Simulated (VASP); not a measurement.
Here is a VASP 6.6.1 calculation.

The input INCAR:

```
SYSTEM = Si27PC26
  PREC = Accurate
  ENCUT = 520
  EDIFF = 1E-8
  ISMEAR = -1
  SIGMA = 0.01
  LREAL = Auto
  LASPH = .True.
  NELM = 80
  ALGO = Normal
  ISIF = 2
  LWAVE = .False.
  LCHARG = .False.
  GGA = PE
  LEFG = .True.
  NELECT = 216.0
  NBANDS = 142
```

Contents of KPOINTS:

```
Automatic mesh
0
Gamma
  3 3 3
  0 0 0
```

The input POSCAR:

```
Si27PC26
1.0
    0.0000000000      6.5370000000      6.5370000000
    6.5370000000      0.0000000000      6.5370000000
    6.5370000000      6.5370000000      0.0000000000
Si P C
27 1 26
Direct
    0.0000000000      0.0000000000      0.0000000000
    0.0000000000      0.0000000000      0.3333333333
    0.0000000000      0.0000000000      0.6666666667
    0.0000000000      0.3333333333      0.0000000000
    0.0000000000      0.3333333333      0.3333333333
    0.0000000000      0.3333333333      0.6666666667
    0.0000000000      0.6666666667      0.0000000000
    0.0000000000      0.6666666667      0.3333333333
    0.0000000000      0.6666666667      0.6666666667
    0.3333333333      0.0000000000      0.0000000000
    0.3333333333      0.0000000000      0.3333333333
    0.3333333333      0.0000000000      0.6666666667
    0.3333333333      0.3333333333      0.0000000000
    0.3333333333      0.3333333333      0.3333333333
    0.3333333333      0.3333333333      0.6666666667
    0.3333333333      0.6666666667      0.0000000000
    0.3333333333      0.6666666667      0.3333333333
    0.3333333333      0.6666666667      0.6666666667
    0.6666666667      0.0000000000      0.0000000000
    0.6666666667      0.0000000000      0.3333333333
    0.6666666667      0.0000000000      0.6666666667
    0.6666666667      0.3333333333      0.0000000000
    0.6666666667      0.3333333333      0.3333333333
    0.6666666667      0.3333333333      0.6666666667
    0.6666666667      0.6666666667      0.0000000000
    0.6666666667      0.6666666667      0.3333333333
    0.6666666667      0.6666666667      0.6666666667
    0.0833333333      0.0833333333      0.0833333333
    0.0833333333      0.0833333333      0.4166666667
    0.0833333333      0.0833333333      0.7500000000
    0.0833333333      0.4166666667      0.0833333333
    0.0833333333      0.4166666667      0.4166666667
    0.0833333333      0.4166666667      0.7500000000
    0.0833333333      0.7500000000      0.0833333333
    0.0833333333      0.7500000000      0.4166666667
    0.0833333333      0.7500000000      0.7500000000
    0.4166666667      0.0833333333      0.0833333333
    0.4166666667      0.0833333333      0.4166666667
    0.4166666667      0.0833333333      0.7500000000
    0.4166666667      0.4166666667      0.0833333333
    0.4166666667      0.4166666667      0.4166666667
    0.4166666667      0.4166666667      0.7500000000
    0.4166666667      0.7500000000      0.0833333333
    0.4166666667      0.7500000000      0.4166666667
    0.4166666667      0.7500000000      0.7500000000
    0.7500000000      0.0833333333      0.0833333333
    0.7500000000      0.0833333333      0.4166666667
    0.7500000000      0.0833333333      0.7500000000
    0.7500000000      0.4166666667      0.0833333333
    0.7500000000      0.4166666667      0.4166666667
    0.7500000000      0.4166666667      0.7500000000
    0.7500000000      0.7500000000      0.0833333333
    0.7500000000      0.7500000000      0.4166666667
    0.7500000000      0.7500000000      0.7500000000
```

Potentials or basis: VASP PAW PBE potentials, release 64 (Si, P, C).

The run is started by

```sh
$ cat potpaw_PBE.64/Si/POTCAR potpaw_PBE.64/P/POTCAR potpaw_PBE.64/C/POTCAR > POTCAR
$ mpirun -np 1 vasp_std > vasp.out
```

**Question.** Predict the largest force.

**Answer.** 10.578 eV/Å.

Forces in eV/Å, atoms in the order of the input:
```
Si  -6.107 -6.107 -6.107
Si   6.107  6.107 -6.107
Si   0.000  0.000 -0.370
Si   6.107 -6.107  6.107
Si   0.345 -0.006 -0.006
Si   0.006 -0.345 -0.006
Si   0.000 -0.370  0.000
Si   0.006 -0.006 -0.345
Si   0.370  0.000  0.000
Si  -6.107  6.107  6.107
Si  -0.006  0.345 -0.006
Si  -0.345  0.006 -0.006
Si  -0.006 -0.006  0.345
Si   0.000  0.000  0.000
Si   0.006  0.006  0.345
Si  -0.345 -0.006  0.006
Si   0.006  0.345  0.006
Si  -0.033  0.033  0.033
Si  -0.370  0.000  0.000
Si  -0.006  0.006 -0.345
Si   0.000  0.370  0.000
Si  -0.006 -0.345  0.006
Si   0.345  0.006  0.006
Si   0.033 -0.033  0.033
Si   0.000  0.000  0.370
Si   0.033  0.033 -0.033
Si  -0.033 -0.033 -0.033
P    0.000  0.000  0.000
C   -0.166 -0.166  0.202
C    0.166  0.166  0.202
C   -0.166  0.202 -0.166
C   -0.030  0.030  0.030
C   -0.202  0.166 -0.166
C    0.166  0.202  0.166
C   -0.202 -0.166  0.166
C   -0.014  0.014  0.014
C    0.202 -0.166 -0.166
C    0.030 -0.030  0.030
C    0.166 -0.202 -0.166
C    0.030  0.030 -0.030
C   -0.030 -0.030 -0.030
C    0.000  0.000 -0.110
C    0.166 -0.166 -0.202
C    0.000 -0.110  0.000
C    0.110  0.000  0.000
C    0.202  0.166  0.166
C   -0.166 -0.202  0.166
C    0.014 -0.014  0.014
C   -0.166  0.166 -0.202
C   -0.110  0.000  0.000
C    0.000  0.110  0.000
C    0.014  0.014 -0.014
C    0.000  0.000  0.110
C   -0.014 -0.014 -0.014
```

Caveat: the cell carries a net charge on a neutralising background, which shifts energy and pressure; without QUAD_EFG the Cq values of the log hold for a quadrupole moment of 1 mb, not for the nuclei.

Cost: the VASP run behind this (54 atoms in its input) took 19 min of wall time on one MPI rank of Intel Xeon 8481C. The host was shared with other jobs.
